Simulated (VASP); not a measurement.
# CdS (R3m) in VASP: G0W0 quasiparticle levels with PBEsol

Aim: the G0W0 quasiparticle levels of CdS with PBEsol.

All numbers are computed with VASP 6.6.1; they aren't measurements. Logs are shortened: lines on timing, memory, paths and dates and some standing lists are left out, and cuts for length are marked.

### 1 The cell of the first run

It takes space group R3m (No. 160, trigonal). Conventional cell: a = 4.093 Å, b = 4.093 Å, c = 10.291 Å, α = 90.00°, β = 90.00°, γ = 120.00°. Within 3.3 Å of Cd (site symmetry 3m) lie 4 S at 2.53 Å. Within 3.3 Å of S (site symmetry 3m) lie 4 Cd at 2.53 Å.

### 2 G0W0 quasiparticle levels, PBEsol

File POSCAR:

```
CdS
1.0
    0.0509516710      2.9452741645      2.9452741645
    2.9452741645      0.0509516710      2.9452741645
    2.9452741645      2.9452741645      0.0509516710
Cd S
1 1
Direct
    0.0018407899      0.0018407899      0.0018407899
    0.2481592101      0.2481592101      0.2481592101
```

File INCAR.step1:

```
SYSTEM = CdS
  PREC = Accurate
  ENCUT = 500
  EDIFF = 1E-8
  ISMEAR = 0
  SIGMA = 0.01
  LREAL = .FALSE.
  LASPH = .TRUE.
  NELM = 100
  ALGO = Normal
  LWAVE = .TRUE.
  LCHARG = .FALSE.
  GGA = PS
```

File INCAR.step2:

```
SYSTEM = CdS
  PREC = Accurate
  ENCUT = 500
  EDIFF = 1E-8
  ISMEAR = 0
  SIGMA = 0.01
  LREAL = .FALSE.
  LASPH = .TRUE.
  NELM = 1
  ALGO = Exact
  LWAVE = .TRUE.
  LCHARG = .FALSE.
  GGA = PS
  NBANDS = 281
  LOPTICS = .TRUE.
  ISTART = 1
```

File INCAR.step3:

```
SYSTEM = CdS
  PREC = Accurate
  ENCUT = 500
  EDIFF = 1E-8
  ISMEAR = 0
  SIGMA = 0.01
  LREAL = .FALSE.
  LASPH = .TRUE.
  ALGO = EVGW0
  LWAVE = .FALSE.
  LCHARG = .FALSE.
  GGA = PS
  NELMGW = 1
  NBANDS = 281
  ENCUTGW = 180.0
  NOMEGA = 48
  PRECFOCK = Fast
  ISTART = 1
  NBANDSGW = 17
```

File KPOINTS:

```
Automatic mesh
0
G
  6 6 6
  0 0 0
```

Potentials or basis: VASP PAW PBE potentials, release 64 (Cd_GW, S_GW).

Command:

```
$ cat potpaw_PBE.64/Cd_GW/POTCAR potpaw_PBE.64/S_GW/POTCAR > POTCAR
$ cp INCAR.step1 INCAR
$ mpirun -np 1 vasp_std > vasp.out
$ cp INCAR.step2 INCAR
$ mpirun -np 1 vasp_std > vasp.out
$ cp INCAR.step3 INCAR
$ mpirun -np 1 vasp_std > vasp.out
```

OUTCAR:

```text
SYSTEM = CdS
   PREC = Accurate
   ENCUT = 500
   EDIFF = 1E-8
   ISMEAR = 0
   LREAL = .FALSE.
   LASPH = .TRUE.
   GGA = PS
   NELMGW = 1
   ENCUTGW = 180.0
   PRECFOCK = Fast
   ISTART = 1

 ion  position               nearest neighbor table
   1  0.002  0.002  0.002-   2 2.53   2 2.53   2 2.53   2 2.53
   2  0.248  0.248  0.248-   1 2.53   1 2.53   1 2.53   1 2.53

  LATTYP: Found a trigonal (rhomboedric) cell.
 ALAT       =     4.1655582916
 COS(alpha) =     0.5172220713

  Lattice vectors:

 A1 = (   0.0509516710,   2.9452741645,   2.9452741645)
 A2 = (   2.9452741645,   0.0509516710,   2.9452741645)
 A3 = (   2.9452741645,   2.9452741645,   0.0509516710)

Analysis of symmetry for initial positions (statically):
=====================================================================
 Subroutine PRICEL returns:
 Original cell was already a primitive cell.

 Routine SETGRP: Setting up the symmetry group for a
 trigonal (rhombohedral) supercell.

 Subroutine GETGRP returns: Found  6 space group operations
 (whereof  6 operations were pure point group operations)
 out of a pool of 12 trial point group operations.

The static configuration has the point symmetry C_3v.

Analysis of symmetry for dynamics (positions and initial velocities):
=====================================================================
 Subroutine PRICEL returns:
 Original cell was already a primitive cell.

 Routine SETGRP: Setting up the symmetry group for a
 trigonal (rhombohedral) supercell.

 Subroutine GETGRP returns: Found  6 space group operations
 (whereof  6 operations were pure point group operations)
 out of a pool of 12 trial point group operations.

The dynamic configuration has the point symmetry C_3v.

 Subroutine INISYM returns: Found  6 space group operations
 (whereof  6 operations are pure point group operations),
 and found     1 'primitive' translations

----------------------------------------------------------------------------------------

                                     Primitive cell

  volume of cell :      49.7726

  direct lattice vectors                    reciprocal lattice vectors
     0.050951671  2.945274164  2.945274164    -0.174233445  0.171270556  0.171270556
     2.945274164  0.050951671  2.945274164     0.171270556 -0.174233445  0.171270556
[... 46 lines left out ...]
  0.166667  0.166667 -0.000000      6.000000
  0.333333  0.166667  0.000000     12.000000
[... 16 lines left out ...]
  0.500000  0.500000  0.166667      6.000000
 -0.333333  0.500000  0.166667     12.000000
 [... further k-points ...]
   k-points           NKPTS =     32   k-points in BZ     NKDIM =    216   number of bands    NBANDS=    281
   number of dos      NEDOS =    301   number of ions     NIONS =      2
   total plane-waves  NPLWV =  27000
   dimension x,y,z NGX =    30 NGY =   30 NGZ =   30
   dimension x,y,z NGXF=    60 NGYF=   60 NGZF=   60
   ions per type =               1   1
   NGX,Y,Z   is equivalent  to a cutoff of  11.97, 11.97, 11.97 a.u.
   NGXF,Y,Z  is equivalent  to a cutoff of  23.95, 23.95, 23.95 a.u.
 SYSTEM =  CdS
   PREC   = accura    normal or accurate (medium, high low for compatibility)
   ISTART =      1    job   : 0-new  1-cont  2-samecut
   ICHARG =      0    charge: 1-file 2-atom 10-const
   ISPIN  =      1    spin polarized calculation?
   LNONCOLLINEAR =      F non collinear calculations
   LSORBIT =      F    spin-orbit coupling
   LASPH  =      T    aspherical Exc in radial PAW
   ENCUT  =  500.0 eV  36.75 Ry    6.06 a.u.   7.59  7.59  7.59*2*pi/ulx,y,z
   NELM   =     60;   NELMIN=  2; NELMDL=  0     # of ELM steps
   EDIFF  = 0.1E-07   stopping-criterion for ELM
   LREAL  =      F    real-space projection
   EDIFFG = 0.1E-06   stopping-criterion for IOM
   NSW    =      0    number of steps for IOM
   IBRION =     -1    ionic relax: 0-MD 1-quasi-New 2-CG
   NFREE  =      0    steps in history (QN), initial steepest desc. (CG)
   ISIF   =      0    stress and relaxation
   ISYM   =      3    0-nonsym 1-usesym 2-fastsym
   POTIM  = 0.5000    time-step for ionic-motion
   TEBEG  =    0.0;   TEEND  =   0.0 temperature during run
   PSTRESS=    0.0 pullay stress
   NELECT =      18.0000    total number of electrons
   NUPDOWN=      -1.0000    fix difference up-down
   EMIN   =  10.00;   EMAX   =-10.00  energy-range for DOS
   EFERMI =   0.00;   METHOD = LEGACY
   ISMEAR =     0;   SIGMA  =   0.01  broadening in eV -4-tet -1-fermi 0-gaus
   EFERMI_NEDOS =   21; number of points for ismear=-14 and -15
   IALGO  =     38    algorithm
   IMIX   =      4    mixing-type and parameters
     AMIX     =   0.40;   BMIX     =  1.00
     AMIX_MAG =   1.60;   BMIX_MAG =  1.00
  volume/ion in A,a.u.               =      24.89       167.94
  Fermi-wavevector in a.u.,A,eV,Ry     =   1.166368  2.204116 18.509568  1.360415
  Thomas-Fermi vector in A             =   2.302882
   LORBIT       =      0    0 simple, 1 ext, 2 COOP (PROOUT), +10 PAW based schemes
   GGA     = PS    functional components
   LHFCALC =     T    Hartree Fock is set to
   PRECFOCK=fast      Normal, Fast or Accurate (Low or Medium for compatibility)
   ENCUT4O =  -1.0   cutoff for four orbital integrals eV
   NKREDX  =     1    reduce k-point grid by
   NKREDY  =     1    reduce k-point grid by
   NKREDZ  =     1    reduce k-point grid by
   AEXX    =    1.0000 exact exchange contribution
   HFSCREEN=    0.0000 screening length (either q_TF or 0.3 A-1)
   HFSCREENC=   0.0000 screening length for correlation (either q_TF or 0.3 A-1)
   ENCUTFOCK=  -1.0 apply spherical cutoff to Coloumb kernel
   IVDW    =     0    specifies the selected vdW correction
   LEPSILON=     F    determine dielectric tensor
   LRPA    =     F    only Hartree local field effects (RPA)
   LRPAFORCE           =     F    calculate RPA forces
   ENCUTGW             = 180.0    cutoff for response function in eV
   ENCUTGWSOFT         = 144.0    soft cutoff for Coulomb kernel in GW response function in eV
   ENCUTLF             =  -1.0    cutoff for local field effects
   NELMGW              =     1    number of iterations in solving QP/BSE equation
   NELMHF              =     1    number of iterations in the inner HF iteration
   NKREDLFX            =     1    NKREDLFY  =   1   NKREDLFZ  =   1
 non-spin polarized calculation
 Gauss-broadening in eV      SIGMA  =   0.01
  energy-cutoff  :      500.00
  volume of cell :       49.77
 maximum number of plane-waves:      1282
  NGX = 18; NGY = 18; NGZ = 18
   NGX = 15   NGY = 15   NGZ = 15
 maximum number of plane-waves:       287

 QP shifts <psi_nk| G(iteration)W_0 |psi_nk>: iteration 1
 for sc-GW calculations column KS-energies equals QP-energies in previous step
 and V_xc(KS)=  KS-energies - (<T + V_ion + V_H > + <T+V_H+V_ion>^1  + <V_x>^1)

 k-point   1 :       0.0000    0.0000    0.0000
  band No.  KS-energies  QP-energies   sigma(KS)   V_xc(KS)     V^pw_x(r,r')   Z            occupation Imag(sigma)

      1      -9.8410     -10.3712     -13.8214     -12.9623     -20.8540       0.6171       2.0000       0.9335
      2      -5.2065      -7.0883     -17.8314     -15.1317     -22.8258       0.6971       2.0000       0.2517
      3      -5.1888      -7.0774     -17.8751     -15.1663     -22.8747       0.6972       2.0000       0.2539
      4      -5.1888      -7.0774     -17.8751     -15.1663     -22.8747       0.6972       2.0000       0.2539
      5      -4.7123      -6.7350     -18.3390     -15.4821     -23.1969       0.7080       2.0000       0.2174
      6      -4.7123      -6.7350     -18.3390     -15.4821     -23.1969       0.7080       2.0000       0.2174
[... 480 lines left out ...]
      4      -4.7921      -6.7810     -18.2658     -15.4527     -23.1768       0.7070       2.0000       0.2385
      5      -4.6699      -6.6980     -18.3633     -15.5085     -23.2350       0.7104       2.0000       0.2214
      6      -4.1281      -6.0168     -18.2157     -15.5590     -23.0656       0.7109       2.0000       0.2536
[... 9 lines left out ...]
     16      15.5256      15.8430      -9.5143      -9.9325      -3.8660       0.7591       0.0000      -0.4748
     17      15.7590      16.2631     -10.4687     -11.1386      -4.5755       0.7525       0.0000      -0.4889

 [... further k-points ...]
```

OUTCAR.step2:

```text
SYSTEM = CdS
   PREC = Accurate
   ENCUT = 500
   EDIFF = 1E-8
[... 1134 lines left out ...]
  --------------------------------------------------------------------------------------------------------------
     0.00000     8.88763     8.88763     8.88763    -0.31212    -0.31212    -0.31212
     2.21161     9.63977     9.63977     9.63977     0.17265     0.17265     0.17265
     4.42321     8.58727     8.58727     8.58727     0.77362     0.77362     0.77362
     6.63482     2.19352     2.19352     2.19352    -0.00727    -0.00727    -0.00727
     8.84643    -2.92527    -2.92527    -2.92527    -0.03908    -0.03908    -0.03908
    11.05803    -0.42471    -0.42471    -0.42471    -0.00357    -0.00357    -0.00357
[... 92 lines left out ...]
   216.73748     0.98648     0.98648     0.98648     0.00001     0.00001     0.00001
   218.94908     0.98677     0.98677     0.98677     0.00001     0.00001     0.00001
```

It took 4.4 h on 1 thread of Intel Xeon 8259CL, shared host; peak memory 2.1 GiB.

Results:

```yaml
Quasiparticle_gap: 1.94 eV
Least_direct_quasiparticle_gap: 1.94 eV
Band_gap_of_the_starting_levels_on_the_mesh: 0.95 eV
Least_direct_gap_of_the_starting_levels_on_the_mesh: 0.95 eV
```

Caveat: bands, screening cutoff and mesh are small and nothing is extrapolated, so the quasiparticle values aren't converged.
